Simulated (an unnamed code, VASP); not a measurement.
Ag: VASP beside the unnamed code

INCAR

```
SYSTEM = Ag
ALGO     = Normal         ! electronic algorithm
EDIFF    = 1E-6           ! SCF threshold, eV
EDIFFG   = -0.04          ! ionic threshold
ENCUT    = 600            ! plane-wave cutoff, eV
GGA      = PE             ! functional
IBRION   = 2              ! ionic algorithm
ISIF     = 3              ! what is computed and relaxed
ISMEAR   = 0              ! smearing method
LASPH    = .True.         ! aspherical terms in the spheres
LCHARG   = .False.        ! write CHGCAR
LREAL    = .False.        ! projectors in reciprocal space
LWAVE    = .False.        ! write WAVECAR
NELM     = 80             ! most SCF steps
NSW      = 90             ! ionic steps
PREC     = Accurate       ! precision mode
SIGMA    = 0.1            ! smearing width, eV
```

Contents of KPOINTS:

```
k-points
0
Gamma
  6 6 8
  0 0 0
```

POSCAR

```
Ag
1.0
    1.6984651100     -1.9196869200      0.0000000000
    1.6984651100      1.9196869200      0.0000000000
    0.0000000000      0.0000000000      2.4752386100
Ag
1
Direct
    0.5000000000      0.5000000000      0.5000000000
```

Input for the unnamed code:

```yaml
crystal:
  lattice:
    - [1.69846511, -1.91968692, 0.0]
    - [1.69846511, 1.91968692, 0.0]
    - [0.0, 0.0, 2.47523861]
  atoms:
    - { symbol: Ag, position: [0.5, 0.5, 0.5] }
basis:
  ecutwfc: 420
kpoints:
  mp_grid: { grid: [6, 6, 8] }
hamiltonian:
  xc: pbe
scf:
  occupations: { method: gaussian, width: 0.1 }
  lower_state_search: "off"
output:
  forces: true
  stress: true
  eigenvalues: true
relax:
  adjacent_minimum: "off"
  f_tol: 0.04
  max_steps: 70
  cell: { stress_tol: 0.4 }
```

Alike in both runs: task relaxation of cell and atoms; functional PBE; k mesh 6 × 6 × 8; occupations gaussian, width 0.1 eV; no spin polarisation.

```csv
,VASP,unnamed code
version,VASP 6.6.1,unnamed code
potentials or method,"VASP PAW PBE potentials, release 64 (Ag), cutoff 600 eV","scalar-relativistic, plane waves, PAW"
valence electrons in the cell,11,19
```

|  | VASP | unnamed code | unnamed code less VASP |
| --- | --- | --- | --- |
| gap on the k mesh at the Fermi level, each at its own relaxed structure (eV) | none | none | - |
| relaxed volume (Å³/atom) | 19.39 | 19.64 | +0.247 |
| relaxed cell length with the largest relative difference (Å) | 2.834 | 2.784 | -0.0493 |

A gap of «none» marks a metal or a gap that the smearing closes. VASP's potentials hold 11 valence electrons a cell and the unnamed code's 19, so a difference there can come from the potentials and not from the codes.

The k mesh is coarse, so the values compare programs but aren't converged. Noted on VASP's run: the volume moved by over 15 %.

Time and hardware:

- unnamed code: 24 s of wall time on 1 thread of an Arm Neoverse N1, started by `dft run input.yaml --threads 1 --pin off --max-ram 2560MiB --backend cpu --events-out ev --progress --plain --runs-dir out`.

Each run was timed once on a host shared with other jobs, which can slow it. The unnamed code's time covers its whole relaxation, of 12 steps. The unnamed code was a development build. These times show the scale of the cost.
